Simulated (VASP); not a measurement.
Write the native input for VASP 6.6.1 that does the following.

```
Task                   : relaxation of cell and atoms
Functional             : PBE
Potentials or basis    : VASP PAW PBE potentials, release 64 (Hg)
Cutoff                 : 600 eV
k mesh                 : 16 × 16 × 16
Occupations            : fermi-dirac, width 0.05 eV
Spin                   : no spin polarisation
Target pressure        : 40 GPa
Dipole correction      : no
Further INCAR settings : ALGO = Normal; EDIFF = 1e-06; IBRION = 2; EDIFFG = -0.005; NSW = 60; ISIF = 3
```

The structure of Hg lies in POSCAR:

```
Hg
1.0
   -1.6408399673      1.6408399673      1.6408399673
    1.6408399673     -1.6408399673      1.6408399673
    1.6408399673      1.6408399673     -1.6408399673
Hg
1
Direct
    0.0000000000      0.0000000000      0.0000000000
```

The input as run:

INCAR

```
SYSTEM = Hg
ALGO     = Normal         ! electronic algorithm
EDIFF    = 1E-6           ! SCF threshold, eV
EDIFFG   = -0.005         ! ionic threshold
ENCUT    = 600            ! plane-wave cutoff, eV
GGA      = PE             ! functional
IBRION   = 2              ! ionic algorithm
ISIF     = 3              ! what is computed and relaxed
ISMEAR   = -1             ! smearing method
LASPH    = .True.         ! aspherical terms in the spheres
LCHARG   = .False.        ! write CHGCAR
LREAL    = .False.        ! projectors in reciprocal space
LWAVE    = .False.        ! write WAVECAR
NELM     = 100            ! most SCF steps
NSW      = 60             ! ionic steps
PREC     = Accurate       ! precision mode
PSTRESS  = 400.0        
SIGMA    = 0.05           ! smearing width, eV
```

KPOINTS

```
k-points
0
Gamma
  16 16 16
  0 0 0
```

Potentials or basis: VASP PAW PBE potentials, release 64 (Hg).

Launch:

```console
$ cat potpaw_PBE.64/Hg/POTCAR > POTCAR
$ mpirun -np 1 vasp_std > vasp.out
```

It gave:

The relaxed volume is 17.79 Å³/atom and the relaxed cell is a = 2.849 Å, b = 2.849 Å, c = 2.849 Å, α = 109.47°, β = 109.47°, γ = 109.47°. The space group after relaxing (to 0.1 Å) is Im-3m (No. 229) and the energy change on relaxing (the run minimises the enthalpy) is -30.9 meV/atom. The ionic steps are 3. The pressure after relaxing is 40.0 GPa. The band gap on the k mesh is zero (bands 6 and 7 overlap by 4.29 eV).

Caveat: the cell is relaxed towards a set pressure, so the run minimises the enthalpy, not the energy; spin-orbit coupling is left out, which moves the levels of the heavy elements.

Wall time 30 s on 1 thread of Intel(R) Xeon(R) Platinum 8275CL CPU @ 3.00GHz (Skylake/Cascade Lake), on a shared host, peak memory 0.17 GiB.
